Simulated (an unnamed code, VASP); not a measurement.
## Si4Sn: VASP beside the unnamed code

INCAR

```
SYSTEM = Si4Sn
PREC = Accurate
ENCUT = 600
EDIFF = 1E-6
ISMEAR = 0
SIGMA = 0.2
LREAL = .FALSE.
LASPH = .TRUE.
NELM = 60
ALGO = Normal
ISIF = 3
LWAVE = .FALSE.
LCHARG = .FALSE.
GGA = PE
IBRION = 2
NSW = 36
EDIFFG = -0.08
```

Contents of KPOINTS:

```
regular mesh
0
G
  6 6 2
  0 0 0
```

Contents of POSCAR:

```
Si4Sn
1.0
    3.0571096000      0.0000000000      0.0000000000
   -1.5285548000      2.6475345800      0.0000000000
    0.0000000000      0.0000000000      9.8300790000
Si Sn
4 1
Direct
    0.3333333300      0.6666666700      0.8658552800
    0.3333333300      0.6666666700      0.3767953500
    0.6666666700      0.3333333300      0.1341447200
    0.6666666700      0.3333333300      0.6232046500
    0.0000000000      0.0000000000      0.0000000000
```

Input for the unnamed code:

```yaml
crystal:
  lattice:
    - [3.0571096, 0.0, 0.0]
    - [-1.5285548, 2.64753458, 0.0]
    - [0.0, 0.0, 9.830079]
  atoms:
    - { symbol: Si, position: [0.33333333, 0.66666667, 0.86585528] }
    - { symbol: Si, position: [0.33333333, 0.66666667, 0.37679535] }
    - { symbol: Si, position: [0.66666667, 0.33333333, 0.13414472] }
    - { symbol: Si, position: [0.66666667, 0.33333333, 0.62320465] }
    - { symbol: Sn, position: [0.0, 0.0, 0.0] }
basis:
  ecutwfc: 420
kpoints:
  mp_grid: { grid: [6, 6, 2] }
hamiltonian:
  xc: pbe
scf:
  occupations: { method: gaussian, width: 0.2 }
  lower_state_search: "off"
output:
  forces: true
  stress: true
  eigenvalues: true
relax:
  adjacent_minimum: "off"
  f_tol: 0.08
  max_steps: 16
  cell: { stress_tol: 0.8 }
```

Change from the starting cell: species swapped into the Co4H type (P-3m1, No. 164).

Alike in both runs: task relaxation of cell and atoms; functional PBE; k mesh 6 × 6 × 2; occupations gaussian, width 0.2 eV; no spin polarisation.

```csv
,VASP,unnamed code
version,VASP 6.6.1,unnamed code
potentials or method,"VASP PAW PBE potentials, release 64 (Si, Sn_d), cutoff 600 eV","scalar-relativistic, plane waves, PAW"
valence electrons in the cell,30,30
```

|  | VASP | unnamed code | unnamed code less VASP |
| --- | --- | --- | --- |
| gap on the k mesh at the Fermi level, each at its own relaxed structure (eV) | none | none | - |
| relaxed volume (Å³/atom) | 19.98 | 19.57 | -0.412 |
| relaxed cell length with the largest relative difference (Å) | 7.374 | 8.178 | +0.8042 |

A gap of «none» marks a metal or a gap that the smearing closes. One of these differences is far larger than is usual between the two programs; its cause wasn't traced.

The k mesh is coarse, so the values compare programs but aren't converged. Noted on VASP's run: the volume moved by over 15 %.

Run times:

|  | VASP | unnamed code |
| --- | --- | --- |
| wall time | not given | 71 s |
| run on | 1 core | 1 thread |
| processor | Intel Xeon 6975P-C (Granite Rapids) | Intel Xeon at 2.5 GHz (Skylake/Cascade Lake) |
| launch command | `mpirun -np 1 vasp_std > vasp.out` | `dft run input.yaml --threads 1 --pin off --max-ram 2560MiB --backend cpu --events-out ev --progress --plain --runs-dir out` |

Each time is that of a single run on a shared host, so it is rough. The unnamed code's time covers its whole relaxation, of 15 steps. The unnamed code was a development build.
